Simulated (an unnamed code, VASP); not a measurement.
**CaMg: VASP beside the unnamed code**

File INCAR:

```
SYSTEM = CaMg
PREC = Accurate
ENCUT = 520
EDIFF = 1E-6
ISMEAR = 0
SIGMA = 0.15
LREAL = .False.
LASPH = .True.
NELM = 60
ALGO = Fast
ISIF = 2
LWAVE = .False.
LCHARG = .True.
LELF = .True.
LVHAR = .True.
NBANDS = 13
```

Contents of KPOINTS:

```
regular mesh
0
Gamma
  14 14 14
  0 0 0
```

File POSCAR:

```
CaMg
1.0
    3.1678051423      0.0000000000      0.0000000000
    0.0000000000      3.1678051423      0.0000000000
    0.0000000000      0.0000000000      4.8077778644
Ca Mg
1 1
Direct
    0.0000000000      0.0000000000      0.0000000000
    0.5000000000      0.5000000000      0.5000000000
```

Input for the unnamed code:

```yaml
crystal:
  lattice:
    - [3.1678051423, 0.0, 0.0]
    - [0.0, 3.1678051423, 0.0]
    - [0.0, 0.0, 4.8077778644]
  atoms:
    - { symbol: Ca, position: [0.0, 0.0, 0.0] }
    - { symbol: Mg, position: [0.5, 0.5, 0.5] }
basis:
  ecutwfc: 520.0
kpoints:
  mp_grid: { grid: [14, 14, 14] }
hamiltonian:
  xc: lda
scf:
  occupations: { method: gaussian, width: 0.15 }
output:
  forces: true
  stress: true
  eigenvalues: true
```

Alike in both runs: task single point; functional LDA; k mesh 14 × 14 × 14; occupations gaussian, width 0.15 eV; no spin polarisation.

|  | VASP | unnamed code |
| --- | --- | --- |
| version | VASP 6.6.1 | unnamed code |
| potentials or method | VASP PAW LDA potentials, release 64 (Ca_sv, Mg) | scalar-relativistic, plane waves, PAW |
| plane-wave cutoff (eV) | 520 | 520 |
| valence electrons in the cell | 12 | 20 |

```csv
,VASP,unnamed code,unnamed code less VASP
gap on the k mesh at the Fermi level (eV),none,none,-
pressure (GPa),6.4,6.6,+0.14
"traceless stress, the component that is largest in VASP (GPa)",-2.11,-2.08,+0.028
```

LDA's correlation is that of Perdew and Zunger in VASP and of Perdew and Wang (1992) in the unnamed code. A gap of «none» marks a metal or a gap that the smearing closes. VASP's potentials hold 12 valence electrons a cell and the unnamed code's 20, so a difference there can come from the potentials and not from the codes.

How long it took:

|  | VASP | unnamed code |
| --- | --- | --- |
| wall time | not given | 9.6 s |
| run on | 1 core | 1 thread |
| processor | Intel Xeon 6975P-C (Granite Rapids) | Intel Xeon Platinum 8488C (Sapphire Rapids) |
| launch command | `mpirun -np 1 vasp_std > vasp.out` | `dft run input.yaml --threads 1 --pin off --max-ram 2048MiB --backend cpu --events-out ev --progress --plain --runs-dir out` |

Each run was timed once on a shared host, so it is rough. A time includes anything else that the run computed. The unnamed code was a development build.
